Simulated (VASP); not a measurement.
Here is a VASP 6.6.1 calculation.

File POSCAR:

```
AlN
1.0
    2.9600000000      0.0000000000      0.0000000000
   -1.4800000000      2.5634351952      0.0000000000
    0.0000000000      0.0000000000     28.0000000000
Al N
1 1
Direct
    0.3333333333      0.6666666667      0.5127500000
    0.6666666667      0.3333333333      0.4872500000
```

Contents of INCAR.step1:

```
ALGO     = Normal         # electronic algorithm
DIPOL    = 0.5 0.5 0.500
EDIFF    = 1E-5           # SCF threshold, eV
ENCUT    = 580            # plane-wave cutoff, eV
GGA      = PE             # functional
GGA_COMPAT= F            
IDIPOL   = 3            
ISMEAR   = 0              # smearing method
LASPH    = T              # aspherical terms in the spheres
LCHARG   = F              # write CHGCAR
LDIPOL   = T            
LREAL    = F              # projectors in reciprocal space
LWAVE    = T              # write WAVECAR
NBANDS   = 11             # bands
NELM     = 120            # most SCF steps
NELMDL   = -8           
PREC     = Accurate       # precision mode
SIGMA    = 0.02           # smearing width, eV
```

Contents of INCAR.step2:

```
ALGO     = Normal         # electronic algorithm
DIPOL    = 0.5 0.5 0.500
EDIFF    = 1E-6           # SCF threshold, eV
ENCUT    = 580            # plane-wave cutoff, eV
GGA_COMPAT= F            
IDIPOL   = 3            
ISIF     = 2              # what is computed and relaxed
ISMEAR   = 0              # smearing method
ISTART   = 1            
LASPH    = T              # aspherical terms in the spheres
LCHARG   = F              # write CHGCAR
LDIPOL   = T            
LMIXTAU  = T            
LREAL    = F              # projectors in reciprocal space
LWAVE    = F              # write WAVECAR
METAGGA  = R2SCAN         # meta-GGA
NBANDS   = 11             # bands
NELM     = 120            # most SCF steps
PREC     = Accurate       # precision mode
SIGMA    = 0.02           # smearing width, eV
```

Contents of KPOINTS:

```
k-points
0
Gamma
  9 9 1
```

Potentials or basis: VASP PAW PBE potentials, release 64 (Al, N).

The run is started by

```bash
$ cat potpaw_PBE.64/Al/POTCAR potpaw_PBE.64/N/POTCAR > POTCAR
$ cp INCAR.step1 INCAR
$ mpirun -np 1 vasp_std > vasp.out
$ cp INCAR.step2 INCAR
$ mpirun -np 1 vasp_std > vasp.out
```

Problem. What does it give for the largest force?

Solution. 4.440 eV/Å.

Problem. Predict the band gap on the k mesh.

Solution. 0.68 eV.

Forces on the atoms (eV/Å):
```
Al   0.000  0.000 -4.440
N    0.000  0.000  4.440
```

Caveat: semilocal functionals underestimate gaps, and a narrow one can read as zero; the PAW data sets were made with another functional, which shifts forces and pressure a little.

The r2SCAN single point behind this (2 atoms in its input) took 3.4 min of wall time on one MPI rank of Intel Xeon 8481C. The host was shared with other jobs, which can slow a run.
